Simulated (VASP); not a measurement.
# NaF (Fm-3m) in VASP: further runs

The runs below take NaF through single point, with r2SCAN0, HF, HSE06.

Program: VASP 6.6.1. These are calculated values, not measurements. Logs are shortened: lines on timing, memory, paths and dates and some standing lists are left out, and cuts for length are marked.

### Step 1. The cell of the first run

It takes space group Fm-3m (No. 225, cubic). The conventional cell has a = 4.594 Å, b = 4.594 Å, c = 4.594 Å, α = 90.00°, β = 90.00°, γ = 90.00°. Na (site symmetry m-3m) has 6 F at 2.30 Å within 3.0 Å. F (site symmetry m-3m) has 6 Na at 2.30 Å within 3.0 Å.

### Step 2. Single point, r2SCAN0

POSCAR reads:

```
NaF
1.0
    0.0000000000      2.2972417895      2.2972417895
    2.2972417895      0.0000000000      2.2972417895
    2.2972417895      2.2972417895      0.0000000000
Na F
1 1
Direct
    0.0000000000      0.0000000000      0.0000000000
    0.5000000000      0.5000000000      0.5000000000
```

INCAR.step1 reads:

```
PREC = Accurate
ENCUT = 520
EDIFF = 1E-5
ISMEAR = 0
SIGMA = 0.01
LREAL = False
LASPH = True
NELM = 60
ALGO = Normal
ISIF = 2
LWAVE = True
NBANDS = 14
GGA = PE
```

INCAR.step2 reads:

```
PREC = Accurate
ENCUT = 520
EDIFF = 1E-6
ISMEAR = 0
SIGMA = 0.01
LREAL = False
LASPH = True
NELM = 60
ALGO = Normal
ISIF = 2
LWAVE = False
LCHARG = True
METAGGA = R2SCAN
LHFCALC = True
AEXX = 0.25
LMIXTAU = True
PRECFOCK = Normal
LELF = True
LVHAR = True
NBANDS = 14
ISTART = 1
```

KPOINTS reads:

```
regular mesh
0
Gamma
  6 6 6
```

Potentials or basis: VASP PAW PBE potentials, release 64 (Na_pv, F).

Command:

```
cat potpaw_PBE.64/Na_pv/POTCAR potpaw_PBE.64/F/POTCAR > POTCAR
cp INCAR.step1 INCAR
mpirun -np 1 vasp_std > vasp.out
cp INCAR.step2 INCAR
mpirun -np 1 vasp_std > vasp.out
```

OUTCAR:

```text
PREC = Accurate
   ENCUT = 520
   EDIFF = 1E-6
   ISMEAR = 0
   LREAL = False
   LASPH = True
   NELM = 60
   ISIF = 2
   METAGGA = R2SCAN
   LHFCALC = True
   AEXX = 0.25
   PRECFOCK = Normal
   ISTART = 1

 ion  position               nearest neighbor table
   1  0.000  0.000  0.000-   2 2.30   2 2.30   2 2.30   2 2.30   2 2.30   2 2.30
   2  0.500  0.500  0.500-   1 2.30   1 2.30   1 2.30   1 2.30   1 2.30   1 2.30

  LATTYP: Found a face centered cubic cell.
 ALAT       =     4.5944835790

  Lattice vectors:

 A1 = (   0.0000000000,   2.2972417895,   2.2972417895)
 A2 = (   2.2972417895,   0.0000000000,   2.2972417895)
 A3 = (   2.2972417895,   2.2972417895,   0.0000000000)

Analysis of symmetry for initial positions (statically):
=====================================================================
 Subroutine PRICEL returns:
 Original cell was already a primitive cell.

 Routine SETGRP: Setting up the symmetry group for a
 face centered cubic supercell.

 Subroutine GETGRP returns: Found 48 space group operations
 (whereof 48 operations were pure point group operations)
 out of a pool of 48 trial point group operations.

The static configuration has the point symmetry O_h .

Analysis of symmetry for dynamics (positions and initial velocities):
=====================================================================
 Subroutine PRICEL returns:
 Original cell was already a primitive cell.

 Routine SETGRP: Setting up the symmetry group for a
 face centered cubic supercell.

 Subroutine GETGRP returns: Found 48 space group operations
 (whereof 48 operations were pure point group operations)
 out of a pool of 48 trial point group operations.

The dynamic configuration has the point symmetry O_h .

 Subroutine INISYM returns: Found 48 space group operations
 (whereof 48 operations are pure point group operations),
 and found     1 'primitive' translations

----------------------------------------------------------------------------------------

                                     Primitive cell

  volume of cell :      24.2466

  direct lattice vectors                    reciprocal lattice vectors
     0.000000000  2.297241790  2.297241790    -0.217652318  0.217652318  0.217652318
     2.297241790  0.000000000  2.297241790     0.217652318 -0.217652318  0.217652318
     2.297241790  2.297241790  0.000000000     0.217652318  0.217652318 -0.217652318

  length of vectors
     3.248790495  3.248790495  3.248790495     0.376984873  0.376984873  0.376984873

  position of ions in fractional coordinates (direct lattice)
     0.000000000  0.000000000  0.000000000
     0.500000000  0.500000000  0.500000000

  ion indices of the primitive-cell ions
   primitive index   ion index
                 1           1
                 2           2

----------------------------------------------------------------------------------------

 KPOINTS: regular mesh

Automatic generation of k-mesh.
 Grid dimensions read from file:
 generate k-points for:    6    6    6

 Generating k-lattice:

  Cartesian coordinates                     Fractional coordinates (reciprocal lattice)
    -0.036275386  0.036275386  0.036275386     0.166666667  0.000000000  0.000000000
     0.036275386 -0.036275386  0.036275386     0.000000000  0.166666667  0.000000000
     0.036275386  0.036275386 -0.036275386     0.000000000  0.000000000  0.166666667

  Length of vectors
     0.062830812  0.062830812  0.062830812

  Shift w.r.t. Gamma in fractional coordinates (k-lattice)
     0.000000000  0.000000000  0.000000000

 Subroutine IBZKPT returns following result:
 ===========================================

 Found     16 irreducible k-points:

 Following reciprocal coordinates:
            Coordinates               Weight
  0.000000  0.000000  0.000000      1.000000
  0.166667  0.000000  0.000000      8.000000
  0.333333  0.000000  0.000000      8.000000
  0.500000  0.000000  0.000000      4.000000
  0.166667  0.166667  0.000000      6.000000
  0.333333  0.166667  0.000000     24.000000
[... 8 lines left out ...]
 -0.333333  0.333333  0.166667     24.000000
 -0.333333  0.500000  0.166667     12.000000
   k-points           NKPTS =     16   k-points in BZ     NKDIM =    216   number of bands    NBANDS=     14
   number of dos      NEDOS =    301   number of ions     NIONS =      2
   total plane-waves  NPLWV =  13824
   dimension x,y,z NGX =    24 NGY =   24 NGZ =   24
   dimension x,y,z NGXF=    48 NGYF=   48 NGZF=   48
   ions per type =               1   1
   NGX,Y,Z   is equivalent  to a cutoff of  12.28, 12.28, 12.28 a.u.
   NGXF,Y,Z  is equivalent  to a cutoff of  24.56, 24.56, 24.56 a.u.
 SYSTEM =  unknown system
   PREC   = accura    normal or accurate (medium, high low for compatibility)
   ISTART =      1    job   : 0-new  1-cont  2-samecut
   ICHARG =      0    charge: 1-file 2-atom 10-const
   ISPIN  =      1    spin polarized calculation?
   LNONCOLLINEAR =      F non collinear calculations
   LSORBIT =      F    spin-orbit coupling
   LASPH  =      T    aspherical Exc in radial PAW
   ENCUT  =  520.0 eV  38.22 Ry    6.18 a.u.   6.04  6.04  6.04*2*pi/ulx,y,z
   NELM   =     60;   NELMIN=  2; NELMDL=  0     # of ELM steps
   EDIFF  = 0.1E-05   stopping-criterion for ELM
   LREAL  =      F    real-space projection
   EDIFFG = 0.1E-04   stopping-criterion for IOM
   NSW    =      0    number of steps for IOM
   IBRION =     -1    ionic relax: 0-MD 1-quasi-New 2-CG
   NFREE  =      0    steps in history (QN), initial steepest desc. (CG)
   ISIF   =      2    stress and relaxation
   ISYM   =      3    0-nonsym 1-usesym 2-fastsym
   POTIM  = 0.5000    time-step for ionic-motion
   TEBEG  =    0.0;   TEEND  =   0.0 temperature during run
   PSTRESS=    0.0 pullay stress
   NELECT =      14.0000    total number of electrons
   NUPDOWN=      -1.0000    fix difference up-down
   EMIN   =  10.00;   EMAX   =-10.00  energy-range for DOS
   EFERMI =   0.00;   METHOD = LEGACY
   ISMEAR =     0;   SIGMA  =   0.01  broadening in eV -4-tet -1-fermi 0-gaus
   EFERMI_NEDOS =   21; number of points for ismear=-14 and -15
   IALGO  =     38    algorithm
   IMIX   =      1    mixing-type and parameters
     AMIX     =   0.40;   BMIX     =  1.00
     AMIX_MAG =   1.60;   BMIX_MAG =  1.00
  volume/ion in A,a.u.               =      12.12        81.81
  Fermi-wavevector in a.u.,A,eV,Ry     =   1.363225  2.576121 25.284819  1.858382
  Thomas-Fermi vector in A             =   2.489646
   LORBIT       =      0    0 simple, 1 ext, 2 COOP (PROOUT), +10 PAW based schemes
   METAGGA = R2SCAN    functional components
   LHFCALC =     T    Hartree Fock is set to
   PRECFOCK=normal    Normal, Fast or Accurate (Low or Medium for compatibility)
   ENCUT4O =  -1.0   cutoff for four orbital integrals eV
   NKREDX  =     1    reduce k-point grid by
   NKREDY  =     1    reduce k-point grid by
   NKREDZ  =     1    reduce k-point grid by
   AEXX    =    0.2500 exact exchange contribution
   HFSCREEN=    0.0000 screening length (either q_TF or 0.3 A-1)
   HFSCREENC=   0.0000 screening length for correlation (either q_TF or 0.3 A-1)
   ENCUTFOCK=  -1.0 apply spherical cutoff to Coloumb kernel
   IVDW    =     0    specifies the selected vdW correction
   LEPSILON=     F    determine dielectric tensor
   LRPA    =     F    only Hartree local field effects (RPA)
 non-spin polarized calculation
 Gauss-broadening in eV      SIGMA  =   0.01
  energy-cutoff  :      520.00
  volume of cell :       24.25
 maximum number of plane-waves:       660
  NGX = 20; NGY = 20; NGZ = 20

 number of electron      13.9999992 magnetization

 Free energy of the ion-electron system (eV)
  ---------------------------------------------------
  ext. energy  EPLUGINS =         0.00000000
  ---------------------------------------------------
  free energy    TOTEN  =       -13.90362154 eV

  energy without entropy =      -13.90362154  energy(sigma->0) =      -13.90362154

 E-fermi :  -4.4175     XC(G=0):  -7.7013

 val. band max:       -4.5395762302   @ k =   0.0000   0.0000   0.0000
 cond. band min:       5.3972660656   @ k =   0.0000   0.0000   0.0000
 fundamental gap:      9.9368422958
 Fermi energy:        -4.4174515616

 k-point     1 :       0.0000    0.0000    0.0000
  band No.  band energies     occupation
      1     -26.0491      2.00000
      2     -25.2111      2.00000
      3     -25.2108      2.00000
      4     -25.2108      2.00000
      5      -4.5396      2.00000
      6      -4.5396      2.00000
      7      -4.5396      2.00000
      8       5.3973      0.00000
      9      18.3233      0.00000
     10      18.3233      0.00000
     11      18.3233      0.00000
     12      20.7799      0.00000
     13      23.8420      0.00000
     14      23.8420      0.00000

 k-point     2 :       0.1667    0.0000    0.0000
  band No.  band energies     occupation
      1     -26.1960      2.00000
      2     -25.2138      2.00000
      3     -25.2135      2.00000
      4     -25.0246      2.00000
      5      -5.0284      2.00000
      6      -4.6143      2.00000
      7      -4.6142      2.00000
      8       6.3527      0.00000
      9      15.6917      0.00000
     10      18.8065      0.00000
     11      18.8065      0.00000
     12      23.0912      0.00000
     13      23.0912      0.00000
     14      23.8088      0.00000
[... 207 lines left out ...]
      1     -26.2005      2.00000
      2     -25.2864      2.00000
      3     -25.2637      2.00000
      4     -24.8519      2.00000
      5      -5.7477      2.00000
      6      -5.3299      2.00000
      7      -4.9975      2.00000
      8      11.6237      0.00000
      9      12.2426      0.00000
     10      15.9800      0.00000
     11      17.8271      0.00000
     12      22.4638      0.00000
     13      23.2063      0.00000
     14      28.3040      0.00000

 k-point    16 :      -0.3333    0.5000    0.1667
  band No.  band energies     occupation
      1     -26.0196      2.00000
      2     -25.3295      2.00000
      3     -25.2860      2.00000
      4     -24.9972      2.00000
      5      -5.7056      2.00000
      6      -5.2445      2.00000
      7      -5.1171      2.00000
      8      12.3336      0.00000
      9      12.5087      0.00000
     10      14.4037      0.00000
     11      17.6362      0.00000
     12      21.4194      0.00000
     13      25.9520      0.00000
     14      26.3538      0.00000

------------------------ aborting loop because EDIFF is reached ----------------------------------------

  FORCE on cell =-STRESS in cart. coord.  units (eV):
  Direction    XX          YY          ZZ          XY          YZ          ZX
  --------------------------------------------------------------------------------------
  -------------------------------------------------------------------------------------
  Total       -0.2182070     -0.2182070     -0.2182070      0.0000000     -0.0000000     -0.0000000
  in kB      -14.4188034    -14.4188034    -14.4188034      0.0000000     -0.0000000     -0.0000000
  external PRESSURE =     -14.4188034 kB  Pullay stress =       0.0000000 kB

 VOLUME and BASIS-vectors are now :
 -----------------------------------------------------------------------------
  energy-cutoff  :      520.00
  volume of cell :       24.25
      direct lattice vectors                 reciprocal lattice vectors
     0.000000000  2.297241790  2.297241790    -0.217652318  0.217652318  0.217652318
     2.297241790  0.000000000  2.297241790     0.217652318 -0.217652318  0.217652318
     2.297241790  2.297241790  0.000000000     0.217652318  0.217652318 -0.217652318

 POSITION                                       TOTAL-FORCE (eV/Angst)
 -----------------------------------------------------------------------------------
      0.00000      0.00000      0.00000        -0.000000      0.000000     -0.000000
      2.29724      2.29724      2.29724         0.000000     -0.000000      0.000000
 -----------------------------------------------------------------------------------
    total drift:                               -0.000000      0.000000      0.000000

  FREE ENERGIE OF THE ION-ELECTRON SYSTEM (eV)
  ---------------------------------------------------
  free  energy   TOTEN  =       -13.9036215443 eV

  energy  without entropy=      -13.9036215443  energy(sigma->0) =      -13.90362154
```

Wall time 11 min (1 thread of Intel Xeon 6975P-C (Granite Rapids), shared host); peak memory 0.15 GiB.

Results:

```
Free energy            : -13.9036 eV
Pressure               : -1.4 GPa
Band gap on the k mesh : 9.94 eV
```

Caveat: the PAW data sets were made with another functional, which shifts forces and pressure a little.

### Step 3. Single point, HF

POSCAR is that of step 2.

INCAR.step1 reads:

```
SYSTEM = NaF
PREC = Accurate
ENCUT = 520
EDIFF = 1E-5
ISMEAR = 0
SIGMA = 0.01
LREAL = .FALSE.
LASPH = .TRUE.
NELM = 100
ALGO = Normal
ISIF = 2
LWAVE = .TRUE.
LCHARG = .FALSE.
NBANDS = 14
GGA = PE
```

INCAR.step2 reads:

```
SYSTEM = NaF
PREC = Accurate
ENCUT = 520
EDIFF = 1E-6
ISMEAR = 0
SIGMA = 0.01
LREAL = .FALSE.
LASPH = .TRUE.
NELM = 100
ALGO = Normal
ISIF = 2
LWAVE = .FALSE.
LCHARG = .FALSE.
GGA = PE
LHFCALC = .TRUE.
AEXX = 1.0
ALDAC = 0.0
AGGAC = 0.0
PRECFOCK = Normal
NBANDS = 14
ISTART = 1
```

KPOINTS reads:

```
Automatic mesh
0
G
  6 6 6
  0 0 0
```

Potentials or basis: VASP PAW PBE potentials, release 64 (Na_pv, F).

Command:

```
cat potpaw_PBE.64/Na_pv/POTCAR potpaw_PBE.64/F/POTCAR > POTCAR
cp INCAR.step1 INCAR
mpirun -np 1 vasp_std > vasp.out
cp INCAR.step2 INCAR
mpirun -np 1 vasp_std > vasp.out
```

Wall time 9.9 min (1 thread of Intel Xeon 6975P-C (Granite Rapids), shared host); peak memory 0.14 GiB.

Results (log left out):

```yaml
Free_energy: -16.9605 eV
Pressure: 1.6 GPa
Band_gap_on_the_k_mesh: 18.52 eV
```

Levels at points of the mesh, in eV from the valence-band top:
| k point | band 3 | band 4 | band 5 | band 6 | band 7 | band 8 | band 9 | band 10 | band 11 | band 12 |
| --- | --- | --- | --- | --- | --- | --- | --- | --- | --- | --- |
| (0.00, 0.00, 0.00) | -24.29 | -24.29 | 0.00 | 0.00 | 0.00 | 18.52 | 31.97 | 31.97 | 31.97 | 34.01 |
| (0.50, 0.00, 0.00) | -24.30 | -23.67 | -1.76 | -0.31 | -0.31 | 23.19 | 25.49 | 33.47 | 33.47 | 36.97 |
| (0.50, 0.50, 0.00) | -24.34 | -24.34 | -1.47 | -0.50 | -0.50 | 25.48 | 26.14 | 26.70 | 33.79 | 33.79 |

Caveat: the PAW data sets were made with another functional, which shifts forces and pressure a little.

### Step 4. Single point, HSE06

This run uses another cell than the first one, of 12.47 Å³/atom.

POSCAR reads:

```
NaF
1.0
    0.0000000000      2.3188595984      2.3188595984
    2.3188595984      0.0000000000      2.3188595984
    2.3188595984      2.3188595984      0.0000000000
Na F
1 1
Direct
    0.0000000000      0.0000000000      0.0000000000
    0.5000000000      0.5000000000      0.5000000000
```

INCAR.step1 reads:

```
SYSTEM = NaF
ALGO     = Normal         ! electronic algorithm
EDIFF    = 1E-5           ! SCF threshold, eV
ENCUT    = 520            ! plane-wave cutoff, eV
GGA      = PE             ! functional
ISIF     = 2              ! what is computed and relaxed
ISMEAR   = -1             ! smearing method
LASPH    = .TRUE.         ! aspherical terms in the spheres
LREAL    = .FALSE.        ! projectors in reciprocal space
LWAVE    = .TRUE.         ! write WAVECAR
NBANDS   = 14             ! bands
NELM     = 80             ! most SCF steps
PREC     = Accurate       ! precision mode
SIGMA    = 0.02           ! smearing width, eV
```

INCAR.step2 reads:

```
SYSTEM = NaF
ALGO     = Normal         ! electronic algorithm
EDIFF    = 1E-7           ! SCF threshold, eV
ENCUT    = 520            ! plane-wave cutoff, eV
GGA      = PE             ! functional
HFSCREEN = 0.2079         ! screening, 1/A
ISIF     = 2              ! what is computed and relaxed
ISMEAR   = -1             ! smearing method
ISTART   = 1            
LASPH    = .TRUE.         ! aspherical terms in the spheres
LCHARG   = .TRUE.         ! write CHGCAR
LELF     = .TRUE.         ! ELF
LHFCALC  = .TRUE.         ! exact exchange
LREAL    = .FALSE.        ! projectors in reciprocal space
LVHAR    = .TRUE.       
LWAVE    = .FALSE.        ! write WAVECAR
NBANDS   = 14             ! bands
NELM     = 80             ! most SCF steps
PREC     = Accurate       ! precision mode
PRECFOCK = Normal       
SIGMA    = 0.02           ! smearing width, eV
```

KPOINTS reads:

```
k-points
0
G
  6 6 6
  0 0 0
```

Command:

```
cat potpaw_PBE.64/Na_pv/POTCAR potpaw_PBE.64/F/POTCAR > POTCAR
cp INCAR.step1 INCAR
mpirun -np 1 vasp_std > vasp.out
cp INCAR.step2 INCAR
mpirun -np 1 vasp_std > vasp.out
```

It took 15 min on 1 thread of Intel Xeon 8481C, shared host; peak memory 0.24 GiB.

It converged, with:

* Free energy: -10.3131 eV
* Pressure: 0.1 GPa
* Band gap on the k mesh: 8.43 eV

Levels at points of the mesh, in eV from the valence-band top:
| k point | band 4 | band 5 | band 6 | band 7 | band 8 | band 9 | band 10 | band 11 |
| --- | --- | --- | --- | --- | --- | --- | --- | --- |
| (0.00, 0.00, 0.00) | -20.38 | 0.00 | 0.00 | 0.00 | 8.43 | 21.33 | 21.33 | 21.33 |
| (0.50, 0.00, 0.00) | -19.65 | -1.62 | -0.27 | -0.27 | 12.98 | 14.81 | 22.52 | 22.52 |
| (0.50, 0.50, 0.00) | -20.43 | -1.32 | -0.43 | -0.43 | 15.47 | 15.48 | 15.95 | 22.33 |

Caveat: the PAW data sets were made with another functional, which shifts forces and pressure a little.

### Step 5. The runs side by side

| level | cell | smearing | share of exact exchange | screening parameter | gap on the mesh (eV) | pressure (GPa) |
| --- | --- | --- | --- | --- | --- | --- |
| r2SCAN0 | a = 3.249 Å, angles 60.0°, 2 atoms | gaussian 0.01 eV | 0.25 | - | 9.94 | -1.4 |
| HF | a = 3.249 Å, angles 60.0°, 2 atoms | gaussian 0.01 eV | 1 | - | 18.52 | 1.6 |
| HSE06 | a = 3.279 Å, angles 60.0°, 2 atoms | fermi-dirac 0.02 eV | 0.25 | 0.2079 1/Å | 8.43 | 0.1 |

Alike in all rows: task single point; potentials or basis VASP PAW PBE potentials, release 64 (Na_pv, F); no spin polarisation; k mesh 6 × 6 × 6; cutoff (eV) 520.

Caveats: the PAW data sets were made with another functional, which shifts forces and pressure a little.

Total energies depend on the potentials used, so only differences within one code and one set of settings carry meaning.
